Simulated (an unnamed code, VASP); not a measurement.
Pt in VASP and in the unnamed code

INCAR

```
PREC = Accurate
ENCUT = 520
EDIFF = 1E-6
ISMEAR = 0
SIGMA = 0.15
LREAL = False
LASPH = True
NELM = 80
ALGO = Fast
ISIF = 2
LWAVE = False
LCHARG = False
GGA = PE
NBANDS = 39
```

File KPOINTS:

```
Automatic mesh
0
Gamma
  24 24 5
```

The input POSCAR:

```
Pt
1.0
    1.9850550545     -1.9850550545      0.0000000000
    1.9850550545      0.0000000000     -1.9850550545
    8.0845577852      8.0845577852      8.0845577852
Pt
6
Direct
    0.6666666667      0.6666666667      0.0818291734
    0.0000000000      0.0000000000      0.9002845989
    0.3333333333      0.3333333333      0.2455202585
    0.6666666667      0.6666666667      0.5729024287
    0.0000000000      0.0000000000      0.4092113436
    0.3333333333      0.3333333333      0.7365935138
```

Input for the unnamed code:

```yaml
crystal:
  lattice:
    - [1.9850550545, -1.9850550545, 0.0]
    - [1.9850550545, 0.0, -1.9850550545]
    - [8.0845577852, 8.0845577852, 8.0845577852]
  atoms:
    - { symbol: Pt, position: [0.6666666667, 0.6666666667, 0.0818291734] }
    - { symbol: Pt, position: [0.0, 0.0, 0.9002845989] }
    - { symbol: Pt, position: [0.3333333333, 0.3333333333, 0.2455202585] }
    - { symbol: Pt, position: [0.6666666667, 0.6666666667, 0.5729024287] }
    - { symbol: Pt, position: [0.0, 0.0, 0.4092113436] }
    - { symbol: Pt, position: [0.3333333333, 0.3333333333, 0.7365935138] }
basis:
  ecutwfc: 420
kpoints:
  mp_grid: { grid: [24, 24, 5] }
hamiltonian:
  xc: pbe
scf:
  occupations: { method: gaussian, width: 0.15 }
output:
  forces: true
  stress: true
  eigenvalues: true
```

Alike in both runs: task single point; functional PBE; k mesh 24 × 24 × 5; occupations gaussian, width 0.15 eV; no spin polarisation.

|  | VASP | unnamed code |
| --- | --- | --- |
| version | VASP 6.6.1 | unnamed code |
| potentials or method | VASP PAW PBE potentials, release 64 (Pt) | scalar-relativistic, plane waves, PAW |
| plane-wave cutoff (eV) | 520 | 420 |
| valence electrons in the cell | 60 | 108 |

VASP gave:

* gap on the k mesh at the Fermi level (eV): none
* pressure (GPa): -3.5
* traceless stress, the component that is largest in VASP (GPa): -0.51
* rms of the force components (eV/Å): 0.304

Q: What did the unnamed code give for the same quantities?

A: gap on the k mesh at the Fermi level (eV): none; pressure (GPa): -3.1; traceless stress, the component that is largest in VASP (GPa): -0.51; rms of the force components (eV/Å): 0.307.

Atom by atom the forces differ by 0.004 eV/Å (rms over components). A gap of «none» marks a metal or a gap that the smearing closes. VASP's potentials hold 60 valence electrons a cell and the unnamed code's 108, so a difference there can come from the potentials and not from the codes.

Spin-orbit coupling is off throughout.

Run times:

|  | VASP | unnamed code |
| --- | --- | --- |
| wall time | not given | 33 s |
| run on | 1 core | 2 threads |
| processor | Intel Xeon Platinum 8259CL (Skylake/Cascade Lake) | Arm Neoverse V2 |
| launch command | `mpirun -np 1 vasp_std > vasp.out` | `dft run input.yaml --threads 2 --pin off --max-ram 5120MiB --backend cpu --events-out ev --progress --plain --runs-dir out` |

Each time is that of a single run on a host shared with other jobs, which can slow it. A time includes anything else that the run computed. The unnamed code was a development build.
